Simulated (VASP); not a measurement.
## Ta3B2N: single point with PBE

Ta3B2N:

```
Ta B N
1.0
     5.53402    0.00000    0.00000
    -2.76701    4.79260    0.00000
     0.00000    0.00000    3.28817
Ta B N
3 2 1
Direct
  0.50000 0.00000 0.00000
  0.00000 0.50000 0.00000
  0.50000 0.50000 0.00000
  0.33333 0.66667 0.50000
  0.66667 0.33333 0.50000
  0.00000 0.00000 0.00000
```

The cell was generated, and may not be a known phase.

- Program: VASP 6.6.1
- Task: single point
- Functional: PBE
- Potentials or basis: VASP PAW PBE potentials, release 64 (Ta_pv, B, N)
- Cutoff: 600 eV
- k mesh: 6 × 6 × 6
- Occupations: gaussian, width 0.1 eV
- Spin: collinear spin
- Starting moments: [1.0, 1.0, 1.0, 0.0, 0.0, 0.0] μB
- Dipole correction: no
- Further INCAR settings: ALGO = Normal; EDIFF = 1e-06; NBANDS = 35

```yaml
Pressure: 0.1 GPa
Band_gap_on_the_k_mesh: zero (filled and empty bands overlap)
Net_moment: 0.00 μB per cell
Valence_electrons_inside_the_program's_atomic_spheres: Ta 8.94; B 1.96; N 3.36
```

Stress tensor (GPa, compression positive):
```
0.06 0.00 0.00
0.00 0.06 0.00
0.00 0.00 0.22
```

Levels at points of the mesh, in eV from the Fermi level:
Spin up:
```csv
k point,band 18,band 19,band 20,band 21,band 22,band 23,band 24,band 25,band 26,band 27
"(0.00, 0.00, 0.00)",-2.21,-1.42,-1.42,0.16,0.40,1.11,1.11,1.94,1.94,2.13
"(0.50, 0.00, 0.00)",-1.92,-1.69,-1.32,-0.78,-0.04,1.14,1.75,2.15,2.43,2.48
"(0.00, 0.00, 0.50)",-1.41,-1.41,-1.04,0.16,0.16,0.23,0.59,1.98,1.98,3.01
"(0.50, 0.00, 0.50)",-1.96,-1.82,-0.74,-0.44,-0.05,0.86,2.00,2.54,2.67,2.82
```
Spin down:
```csv
k point,band 19,band 20,band 21,band 22,band 23,band 24,band 25,band 26
"(0.00, 0.00, 0.00)",-1.42,-1.42,0.16,0.40,1.11,1.11,1.94,1.94
"(0.50, 0.00, 0.00)",-1.69,-1.32,-0.78,-0.04,1.14,1.75,2.15,2.43
"(0.00, 0.00, 0.50)",-1.41,-1.04,0.16,0.16,0.23,0.59,1.98,1.98
"(0.50, 0.00, 0.50)",-1.82,-0.74,-0.44,-0.05,0.86,2.00,2.54,2.67
```

Wall time 9.3 min on 1 thread of Oxide Virtual Turin-like Processor (shared host), peak memory 0.35 GiB.

Caveat: spin-orbit coupling is left out, which moves the levels of the heavy elements.
